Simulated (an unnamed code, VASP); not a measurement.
## Ti in VASP and in the unnamed code

```
Ti
1.0
     4.52886    0.00000    0.00000
    -2.26443    3.92211    0.00000
     0.00000    0.00000    4.20705
Ti
4
Direct
  0.00000 0.00000 0.25000
  0.00000 0.00000 0.75000
  0.33333 0.66667 0.75000
  0.66667 0.33333 0.25000
```

Alike in both runs: functional PBEsol; k mesh 12 × 12 × 12; occupations gaussian, width 0.1 eV; no spin polarisation.

The unnamed code relaxed the structure, and its values are those at the end. VASP's run is a single point on that final structure, the one shown.

|  | VASP | unnamed code |
| --- | --- | --- |
| version | VASP 6.6.1 | unnamed code |
| potentials or method | VASP PAW PBE potentials, release 64 (Ti_sv) | scalar-relativistic, plane waves, PAW |
| plane-wave cutoff (eV) | 550 | 420 |
| valence electrons in the cell | 48 | 48 |

```tsv
	VASP	unnamed code	unnamed code less VASP
gap on the k mesh at the Fermi level (eV)	none	none	-
pressure (GPa)	0.3	0.0	-0.25
```

VASP's potentials were made for PBE, not for PBEsol. A gap of «none» marks a metal or a gap that the smearing closes. With one functional, cell and mesh, what is left measures potentials, basis and numerics.
